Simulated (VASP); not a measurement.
Crystal: InP.

```
In P
1.0
     3.09469   -3.26105    0.00000
     3.09469    3.26105    0.00000
     0.00000    0.00000    5.06112
In P
2 2
Direct
  0.74528 0.74528 0.50000
  0.25472 0.25472 0.50000
  0.20284 0.20284 0.00000
  0.79716 0.79716 0.00000
```

The cell was generated, and may not be a known phase.

- Program: VASP 6.6.1
- Task: relaxation of cell and atoms
- Functional: PBE
- Potentials or basis: VASP PAW PBE potentials, release 64 (In_d, P)
- Cutoff: 600 eV
- k mesh: 4 × 4 × 4
- Occupations: gaussian, width 0.1 eV
- Spin: no spin polarisation

At the start: pressure -0.9 GPa; volume 25.54 Å³/atom.

Q: Where does the relaxation end?

A: Over 13 steps the energy falls by 274.8 meV/atom and the volume is 24.43 Å³/atom (-4.4 %); space group Cmmm (No. 65, to 0.1 Å) before and after.

The path:
```csv
step,energy change (eV),largest force (eV/Å),pressure (GPa),volume (Å³)
1,0.0000,1.9601,-0.92,102.15
2,-0.8583,0.9622,-1.17,99.37
3,-0.8779,0.5992,-0.36,98.89
4,-0.8237,0.7224,1.93,97.87
5,-0.8788,0.4795,-0.13,98.77
6,-1.0234,0.1038,0.11,98.14
7,-1.0750,0.7638,1.18,96.99
8,-0.9820,0.9939,-1.63,99.78
9,-1.0936,0.1148,0.13,97.77
10,-1.0936,0.1364,0.16,97.74
11,-1.0987,0.0504,-0.09,97.91
12,-1.0987,0.0496,-0.09,97.91
13,-1.0990,0.0341,-0.01,97.70
```

Final structure:
```
CELL_PARAMETERS angstrom
3.01766 -2.87018 0.00000
3.01766 2.87018 0.00000
0.00000 0.00000 5.64012
ATOMIC_POSITIONS crystal
In 0.74860 0.74860 0.50000
In 0.25140 0.25140 0.50000
P 0.17284 0.17284 0.00000
P 0.82716 0.82716 0.00000
```

Time and hardware: the PBE cell relaxation behind this (4 atoms in its input) took 9.9 min of wall time on one MPI rank of virtual AMD Turin. Launch command: `mpirun -np 1 vasp_std > vasp.out`. The host was shared, so the time is rough.
